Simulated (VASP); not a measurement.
Write the native input for VASP 6.6.1 that does the following.

```
Task                   : single point
Functional             : PBEsol
Potentials or basis    : VASP PAW PBE potentials, release 64 (Al, N, In_d)
Cutoff                 : 520 eV
k mesh                 : 6 × 6 × 2
Occupations            : fermi-dirac, width 0.05 eV
Spin                   : no spin polarisation
Dipole correction      : no
Further INCAR settings : ALGO = Normal; EDIFF = 1e-06; NBANDS = 31
```

The structure of Al3InN4 lies in POSCAR:

```
Al3InN4
1.0
    3.1138160000      0.0000000000      0.0000000000
   -1.5569080000      2.6966440000      0.0000000000
    0.0000000000      0.0000000000     10.5595850000
Al N In
3 4 1
Direct
    0.6666670000      0.3333330000      0.2345560000
    0.6666670000      0.3333330000      0.7064990000
    0.3333330000      0.6666670000      0.4705280000
    0.3333330000      0.6666670000      0.1788670000
    0.3333330000      0.6666670000      0.6508100000
    0.6666670000      0.3333330000      0.4148390000
    0.6666670000      0.3333330000      0.8867820000
    0.3333330000      0.6666670000      0.9557140000
```

These files were run (other wordings do the same):

INCAR

```
  ALGO = Normal
  EDIFF = 1E-6
  ENCUT = 520
  GGA = PS
  GGA_COMPAT = False
  ISIF = 2
  ISMEAR = -1
  LASPH = True
  LCHARG = False
  LREAL = False
  LWAVE = False
  NBANDS = 31
  NELM = 120
  PREC = Accurate
  SIGMA = 0.05
```

KPOINTS

```
k-points
0
Gamma
  6 6 2
```

Potentials or basis: VASP PAW PBE potentials, release 64 (Al, N, In_d).

Command:

```sh
$ cat potpaw_PBE.64/Al/POTCAR potpaw_PBE.64/N/POTCAR potpaw_PBE.64/In_d/POTCAR > POTCAR
$ mpirun -np 1 vasp_std > vasp.out
```

Results of the run:

```
Pressure               : 14.5 GPa
Largest force          : 4.499 eV/Å
Band gap on the k mesh : 1.91 eV
```

Caveat: the stress differs along the axes, from -1 to 22 GPa; the PAW data sets were made with another functional, which shifts forces and pressure a little; spin-orbit coupling is left out, which moves the levels of the heavy elements.

Run time: 36 s on 1 thread of Intel Xeon 8481C (shared host), peak memory 0.21 GiB.
